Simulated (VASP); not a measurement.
The system is AlSn.

```
Sn Al
1.0
     4.19811    0.00000    0.00000
    -2.09905    3.63567    0.00000
     0.00000    0.00000    3.30685
Sn Al
1 1
Direct
  0.33333 0.66667 0.50000
  0.00000 0.00000 0.00000
```

Base run:

* Program: VASP 6.6.1
* Functional: PBE
* Potentials or basis: VASP PAW PBE potentials, release 64 (Sn_d, Al)
* Cutoff: 500 eV
* k mesh: 6 × 6 × 7
* Occupations: fermi-dirac, width 0.05 eV
* Spin: no spin polarisation

Its results: band gap on the k mesh zero (an odd number of electrons rules out a gap without spin polarisation); pressure -0.3 GPa.

Q: The run is repeated on the same cell with these changes: functional from PBE to HSE06; cutoff from 500 eV to 520 eV; k mesh from 6 × 6 × 7 to 4 × 4 × 6. What comes out?

A: Band gap on the k mesh zero (an odd number of electrons rules out a gap without spin polarisation); pressure -1.2 GPa.

Several settings changed at once.

Caveats: some runs use coarse meshes; spin-orbit coupling is left out, which moves the levels of the heavy elements; the PAW data sets were made with another functional, which shifts forces and pressure a little (at least some runs).

Wall-clock times with 2 atoms in the input: PBE single point, 8.7 s on one MPI rank of Intel Xeon 8481C; HSE06 single point, 25 min on one MPI rank of Intel Xeon Platinum 8259CL (Skylake/Cascade Lake). Launch command: `mpirun -np 1 vasp_std > vasp.out`. Each time covers all that its run computed. The hosts were shared with other jobs, which can slow a run.
